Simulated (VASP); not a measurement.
Sr2LaSbO6, 10 atoms in the cell. The structure is cubic, space group Fm-3m (No. 225). The conventional cell has a = 8.642 Å, b = 8.642 Å, c = 8.642 Å, α = 90.00°, β = 90.00°, γ = 90.00°. Within 4.0 Å of Sr (site symmetry -43m) lie 12 O at 3.06 Å and 4 La at 3.74 Å and 4 Sb at 3.74 Å. Within 3.1 Å of La (site symmetry m-3m) lie 6 O at 2.32 Å. Sb (site symmetry m-3m) has 6 O at 2.00 Å within 2.6 Å. Within 2.6 Å of O (site symmetry 4mm) lie 1 Sb at 2.00 Å and 1 La at 2.32 Å. 

```yaml
Program: VASP 6.6.1
Task: single point
Functional: PBEsol
Potentials_or_basis: VASP PAW PBE potentials, release 64 (Sr_sv, La, Sb, O)
Cutoff: 600 eV
k_mesh: 4 × 4 × 4
Occupations: gaussian, width 0.01 eV
Spin: no spin polarisation
Dipole_correction: no
Further_INCAR_settings: ALGO = Normal; EDIFF = 1e-06; NBANDS = 47
```

Potentials or basis: VASP PAW PBE potentials, release 64 (Sr_sv, La, Sb, O).

Run with:

```sh
$ cat potpaw_PBE.64/Sr_sv/POTCAR potpaw_PBE.64/La/POTCAR potpaw_PBE.64/Sb/POTCAR potpaw_PBE.64/O/POTCAR > POTCAR
$ mpirun -np 1 vasp_std > vasp.out
```

Hardware: 1 thread of Intel Xeon 8259CL, with other jobs on the host.

Question: How long does it take, and how much memory?

Answer: Wall time 6.5 min on 1 thread of Intel Xeon 8259CL, on a shared host, peak memory 0.41 GiB. Counts: scf iterations 17, k points 8.
